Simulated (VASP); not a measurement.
# PbSe2 (P1) in VASP: notebook

Runs on PbSe2. Level: r2SCAN. Tasks: single point.

Program: VASP 6.6.1. These are calculated values, not measurements. Logs are shortened: lines on timing, memory, paths and dates and some standing lists are left out, and cuts for length are marked.

## 1. The cell of the first run

The typed cell holds 3 atoms: a = 5.001 Å, b = 5.001 Å, c = 5.001 Å, α = 60.00°, β = 60.00°, γ = 60.00°.

## 2. Single point, r2SCAN

Contents of POSCAR:

```
PbSe2
1.0
    0.0000000000      3.5363334643      3.5363334643
    3.5363334643      0.0000000000      3.5363334643
    3.5363334643      3.5363334643      0.0000000000
Pb Se
1 2
Direct
   -0.0061502967     -0.0014674804      0.0086568476
    0.2465846360      0.2351552840      0.2465031957
    0.7695521442      0.7686953245      0.7307834587
```

Contents of INCAR.step1:

```
PREC = Accurate ; ENCUT = 520
ISMEAR = -1 ; SIGMA = 0.026
LREAL = False ; LASPH = True
NELM = 60 ; NBANDS = 20
GGA = PE ; ALGO = Normal
EDIFF = 1E-4 ; LWAVE = True
LCHARG = False
```

Contents of INCAR.step2:

```
PREC = Accurate ; ENCUT = 520
EDIFF = 1E-6 ; ISMEAR = -1
SIGMA = 0.026 ; LREAL = False
LASPH = True ; NELM = 60
ALGO = Normal ; ISIF = 2
LWAVE = False ; LCHARG = False
METAGGA = R2SCAN ; LMIXTAU = True
NBANDS = 20 ; ISTART = 1
```

Contents of KPOINTS:

```
Automatic mesh
0
Gamma
  4 4 4
```

Potentials or basis: VASP PAW PBE potentials, release 64 (Pb_d, Se).

Command:

```console
$ cat potpaw_PBE.64/Pb_d/POTCAR potpaw_PBE.64/Se/POTCAR > POTCAR
$ cp INCAR.step1 INCAR
$ mpirun -np 1 vasp_std > vasp.out
$ cp INCAR.step2 INCAR
$ mpirun -np 1 vasp_std > vasp.out
```

OUTCAR:

```text
PREC = Accurate
   ENCUT = 520
   EDIFF = 1E-6
   ISMEAR = -1
   LREAL = False
   LASPH = True
   NELM = 60
   ISIF = 2
   METAGGA = R2SCAN
   ISTART = 1

 ion  position               nearest neighbor table
   1  0.994  0.999  0.009-   3 2.95   2 2.97   3 2.99   2 3.05   2 3.11   2 3.12   3 3.15   3 3.17

   2  0.247  0.235  0.247-   1 2.97   1 3.05   1 3.11   1 3.12
   3  0.770  0.769  0.731-   1 2.95   1 2.99   1 3.15   1 3.17

  LATTYP: Found a face centered cubic cell.
 ALAT       =     7.0726669286

  Lattice vectors:

 A1 = (   0.0000000000,   3.5363334643,   3.5363334643)
 A2 = (   3.5363334643,   0.0000000000,   3.5363334643)
 A3 = (   3.5363334643,   3.5363334643,   0.0000000000)

Analysis of symmetry for initial positions (statically):
=====================================================================
 Subroutine PRICEL returns:
 Original cell was already a primitive cell.

 Routine SETGRP: Setting up the symmetry group for a
 face centered cubic supercell.

 Subroutine GETGRP returns: Found  1 space group operations
 (whereof  1 operations were pure point group operations)
 out of a pool of 48 trial point group operations.

The static configuration has the point symmetry C_1 .

Analysis of symmetry for dynamics (positions and initial velocities):
=====================================================================
 Subroutine PRICEL returns:
 Original cell was already a primitive cell.

 Routine SETGRP: Setting up the symmetry group for a
 face centered cubic supercell.

 Subroutine GETGRP returns: Found  1 space group operations
 (whereof  1 operations were pure point group operations)
 out of a pool of 48 trial point group operations.

The dynamic configuration has the point symmetry C_1 .

 Subroutine INISYM returns: Found  1 space group operations
 (whereof  1 operations are pure point group operations),
 and found     1 'primitive' translations

----------------------------------------------------------------------------------------

                                     Primitive cell

  volume of cell :      88.4483

  direct lattice vectors                    reciprocal lattice vectors
     0.000000000  3.536333464  3.536333464    -0.141389381  0.141389381  0.141389381
     3.536333464  0.000000000  3.536333464     0.141389381 -0.141389381  0.141389381
     3.536333464  3.536333464  0.000000000     0.141389381  0.141389381 -0.141389381

  length of vectors
     5.001130746  5.001130746  5.001130746     0.244893592  0.244893592  0.244893592

  position of ions in fractional coordinates (direct lattice)
     0.993849703  0.998532520  0.008656848
     0.246584636  0.235155284  0.246503196
     0.769552144  0.768695325  0.730783459

  ion indices of the primitive-cell ions
   primitive index   ion index
                 1           1
                 2           2
                 3           3

----------------------------------------------------------------------------------------

 KPOINTS: Automatic mesh

Automatic generation of k-mesh.
 Grid dimensions read from file:
 generate k-points for:    4    4    4

 Generating k-lattice:

  Cartesian coordinates                     Fractional coordinates (reciprocal lattice)
    -0.035347345  0.035347345  0.035347345     0.250000000  0.000000000  0.000000000
     0.035347345 -0.035347345  0.035347345     0.000000000  0.250000000  0.000000000
     0.035347345  0.035347345 -0.035347345     0.000000000  0.000000000  0.250000000

  Length of vectors
     0.061223398  0.061223398  0.061223398

  Shift w.r.t. Gamma in fractional coordinates (k-lattice)
     0.000000000  0.000000000  0.000000000

 Subroutine IBZKPT returns following result:
 ===========================================

 Found     36 irreducible k-points:

 Following reciprocal coordinates:
            Coordinates               Weight
  0.000000  0.000000  0.000000      1.000000
  0.250000  0.000000  0.000000      2.000000
  0.000000  0.250000  0.000000      2.000000
  0.000000  0.000000  0.250000      2.000000
  0.250000  0.250000  0.250000      2.000000
  0.500000  0.000000  0.000000      1.000000
[... 16 lines left out ...]
  0.250000  0.500000  0.500000      2.000000
  0.500000  0.000000  0.250000      2.000000
 [... further k-points ...]
   k-points           NKPTS =     36   k-points in BZ     NKDIM =     36   number of bands    NBANDS=     20
   number of dos      NEDOS =    301   number of ions     NIONS =      3
   total plane-waves  NPLWV =  64000
   dimension x,y,z NGX =    40 NGY =   40 NGZ =   40
   dimension x,y,z NGXF=    80 NGYF=   80 NGZF=   80
   ions per type =               1   2
   NGX,Y,Z   is equivalent  to a cutoff of  13.30, 13.30, 13.30 a.u.
   NGXF,Y,Z  is equivalent  to a cutoff of  26.59, 26.59, 26.59 a.u.
 SYSTEM =  unknown system
   PREC   = accura    normal or accurate (medium, high low for compatibility)
   ISTART =      1    job   : 0-new  1-cont  2-samecut
   ICHARG =      0    charge: 1-file 2-atom 10-const
   ISPIN  =      1    spin polarized calculation?
   LNONCOLLINEAR =      F non collinear calculations
   LSORBIT =      F    spin-orbit coupling
   LASPH  =      T    aspherical Exc in radial PAW
   ENCUT  =  520.0 eV  38.22 Ry    6.18 a.u.   9.30  9.30  9.30*2*pi/ulx,y,z
   NELM   =     60;   NELMIN=  2; NELMDL=  0     # of ELM steps
   EDIFF  = 0.1E-05   stopping-criterion for ELM
   LREAL  =      F    real-space projection
   EDIFFG = 0.1E-04   stopping-criterion for IOM
   NSW    =      0    number of steps for IOM
   IBRION =     -1    ionic relax: 0-MD 1-quasi-New 2-CG
   NFREE  =      0    steps in history (QN), initial steepest desc. (CG)
   ISIF   =      2    stress and relaxation
   ISYM   =      2    0-nonsym 1-usesym 2-fastsym
   POTIM  = 0.5000    time-step for ionic-motion
   TEBEG  =    0.0;   TEEND  =   0.0 temperature during run
   PSTRESS=    0.0 pullay stress
   NELECT =      26.0000    total number of electrons
   NUPDOWN=      -1.0000    fix difference up-down
   EMIN   =  10.00;   EMAX   =-10.00  energy-range for DOS
   EFERMI =   0.00;   METHOD = LEGACY
   ISMEAR =    -1;   SIGMA  =   0.03  broadening in eV -4-tet -1-fermi 0-gaus
   EFERMI_NEDOS =   21; number of points for ismear=-14 and -15
   IALGO  =     38    algorithm
   IMIX   =      4    mixing-type and parameters
     AMIX     =   0.40;   BMIX     =  1.00
     AMIX_MAG =   1.60;   BMIX_MAG =  1.00
  volume/ion in A,a.u.               =      29.48       198.96
  Fermi-wavevector in a.u.,A,eV,Ry     =   1.088519  2.057003 16.121188  1.184874
  Thomas-Fermi vector in A             =   2.224702
   LORBIT       =      0    0 simple, 1 ext, 2 COOP (PROOUT), +10 PAW based schemes
   METAGGA = R2SCAN    functional components
   LHFCALC =     F    Hartree Fock is set to
   AEXX    =    0.0000 exact exchange contribution
   IVDW    =     0    specifies the selected vdW correction
   LEPSILON=     F    determine dielectric tensor
   LRPA    =     F    only Hartree local field effects (RPA)
 non-spin polarized calculation
  energy-cutoff  :      520.00
  volume of cell :       88.45
 maximum number of plane-waves:      2421
 NGX is ok and might be reduce to    40
   NGX = 19   NGY = 19   NGZ = 19

 number of electron      26.0000001 magnetization

 Free energy of the ion-electron system (eV)
  ---------------------------------------------------
  ext. energy  EPLUGINS =         0.00000000
  ---------------------------------------------------
  free energy    TOTEN  =       -84.51376757 eV

  energy without entropy =      -84.49727851  energy(sigma->0) =      -84.50552304

 E-fermi :   3.0287     XC(G=0):  -9.5917

 val. band max:        3.0281969430   @ k =   0.5000   0.0000   0.2500
 cond. band min:       3.0348365996   @ k =   0.0000   0.2500   0.5000
 fundamental gap:      0.0066396566
 Fermi energy:         3.0286716479

 k-point     1 :       0.0000    0.0000    0.0000
  band No.  band energies     occupation
      1     -13.8256      2.00000
      2     -13.8181      2.00000
      3     -13.8096      2.00000
      4     -13.7717      2.00000
      5     -13.7675      2.00000
      6     -10.8520      2.00000
[... 12 lines left out ...]
     19      10.2931      0.00000
     20      10.3200      0.00000

 k-point     2 :       0.2500    0.0000    0.0000
  band No.  band energies     occupation
      1     -13.8406      2.00000
      2     -13.8145      2.00000
      3     -13.8092      2.00000
      4     -13.7709      2.00000
      5     -13.7680      2.00000
      6     -10.4915      2.00000
[... 12 lines left out ...]
     19      11.4166      0.00000
     20      11.5439      0.00000

 k-point     3 :       0.0000    0.2500    0.0000
  band No.  band energies     occupation
      1     -13.8410      2.00000
      2     -13.8140      2.00000
      3     -13.8093      2.00000
      4     -13.7714      2.00000
      5     -13.7681      2.00000
      6     -10.4963      2.00000
[... 12 lines left out ...]
     19      11.3918      0.00000
     20      11.5756      0.00000

 k-point     4 :       0.0000    0.0000    0.2500
  band No.  band energies     occupation
      1     -13.8394      2.00000
      2     -13.8185      2.00000
      3     -13.8049      2.00000
      4     -13.7715      2.00000
      5     -13.7661      2.00000
      6     -10.4851      2.00000
[... 12 lines left out ...]
     19      11.4100      0.00000
     20      11.5197      0.00000

 k-point     5 :       0.2500    0.2500    0.2500
  band No.  band energies     occupation
      1     -13.8433      2.00000
      2     -13.8137      2.00000
      3     -13.8045      2.00000
      4     -13.7713      2.00000
      5     -13.7660      2.00000
      6     -10.4878      2.00000
[... 12 lines left out ...]
     19      11.4658      0.00000
     20      11.5058      0.00000
[... 353 lines left out ...]
      6      -9.7630      2.00000
[... 12 lines left out ...]
     19      12.0358      0.00000
     20      13.0349      0.00000

 k-point    22 :      -0.2500    0.2500   -0.2500
  band No.  band energies     occupation
      1     -13.8501      2.00000
      2     -13.8268      2.00000
      3     -13.7996      2.00000
      4     -13.7736      2.00000
      5     -13.7659      2.00000
      6      -9.8006      2.00000
[... 12 lines left out ...]
     19      12.4791      0.00000
     20      12.9194      0.00000

 k-point    23 :       0.2500    0.5000    0.5000
  band No.  band energies     occupation
      1     -13.8619      2.00000
      2     -13.8134      2.00000
      3     -13.7997      2.00000
      4     -13.7736      2.00000
      5     -13.7634      2.00000
      6      -9.7770      2.00000
[... 12 lines left out ...]
     19      12.0932      0.00000
     20      12.9514      0.00000

 k-point    24 :       0.5000    0.0000    0.2500
  band No.  band energies     occupation
      1     -13.8558      2.00000
      2     -13.8189      2.00000
      3     -13.8017      2.00000
      4     -13.7732      2.00000
      5     -13.7657      2.00000
      6      -9.7846      2.00000
[... 12 lines left out ...]
     19      12.3299      0.00000
     20      12.9526      0.00000

 [... further k-points ...]

------------------------ aborting loop because EDIFF is reached ----------------------------------------

  FORCE on cell =-STRESS in cart. coord.  units (eV):
  Direction    XX          YY          ZZ          XY          YZ          ZX
  --------------------------------------------------------------------------------------
  -------------------------------------------------------------------------------------
  Total        0.3229669      0.3377329     -0.0177742      0.5668829      0.1823923      0.0963246
  in kB        5.8503104      6.1177866     -0.3219660     10.2686734      3.3039045      1.7448508
  external PRESSURE =       3.8820436 kB  Pullay stress =       0.0000000 kB

 VOLUME and BASIS-vectors are now :
 -----------------------------------------------------------------------------
  energy-cutoff  :      520.00
  volume of cell :       88.45
      direct lattice vectors                 reciprocal lattice vectors
     0.000000000  3.536333464  3.536333464    -0.141389381  0.141389381  0.141389381
     3.536333464  0.000000000  3.536333464     0.141389381 -0.141389381  0.141389381
     3.536333464  3.536333464  0.000000000     0.141389381  0.141389381 -0.141389381

 POSITION                                       TOTAL-FORCE (eV/Angst)
 -----------------------------------------------------------------------------------
      3.56176      3.54520      7.04573        -0.100774     -0.071292      0.074397
      1.70331      1.74372      1.70359         0.087923      0.139955      0.086786
      5.30266      5.30569      5.43976         0.012850     -0.068663     -0.161184
 -----------------------------------------------------------------------------------
    total drift:                                0.000071     -0.000060     -0.000110

  FREE ENERGIE OF THE ION-ELECTRON SYSTEM (eV)
  ---------------------------------------------------
  free  energy   TOTEN  =       -84.5137675698 eV

  energy  without entropy=      -84.4972785080  energy(sigma->0) =      -84.50552304
```

It took 2.3 min on 1 thread of Intel Xeon 6975P-C (Granite Rapids), shared host; peak memory 0.28 GiB.

What came out:

```yaml
Free_energy: -84.5138 eV
Pressure: 0.4 GPa
Largest_force: 0.187 eV/Å
Band_gap_on_the_k_mesh: zero (band 13 reaches 3.54 eV, above the bottom of band 14 at 2.39 eV)
```

Forces in eV/Å, atoms in the order of the input:
```
Pb  -0.101 -0.071  0.074
Se   0.088  0.140  0.087
Se   0.013 -0.069 -0.161
```

Levels at points of the mesh, in eV from the Fermi level:
```csv
k point,band 11,band 12,band 13,band 14,band 15,band 16
"(0.00, 0.00, 0.00)",-2.17,-1.43,-0.89,-0.64,2.35,2.77
"(0.50, 0.00, 0.00)",-2.13,-1.83,-1.37,0.49,4.48,5.07
"(0.00, 0.50, 0.00)",-2.18,-1.84,-1.45,0.44,4.56,5.07
"(0.00, 0.00, 0.50)",-2.19,-1.65,-1.16,0.67,4.39,4.95
"(0.50, 0.50, 0.50)",-2.33,-1.44,-1.13,0.80,4.48,4.82
"(0.50, 0.50, 0.00)",-1.33,0.30,0.44,0.74,3.34,5.84
"(0.00, 0.50, 0.50)",-1.32,0.39,0.42,0.69,3.30,5.91
"(0.50, 0.00, 0.50)",-1.32,0.40,0.42,0.69,3.30,5.92
```

Caveat: the k points lie up to 0.38 Å⁻¹ apart; the PAW data sets were made with another functional, which shifts forces and pressure a little; spin-orbit coupling is left out, which moves the levels of the heavy elements.

[end of part 1 of 2]
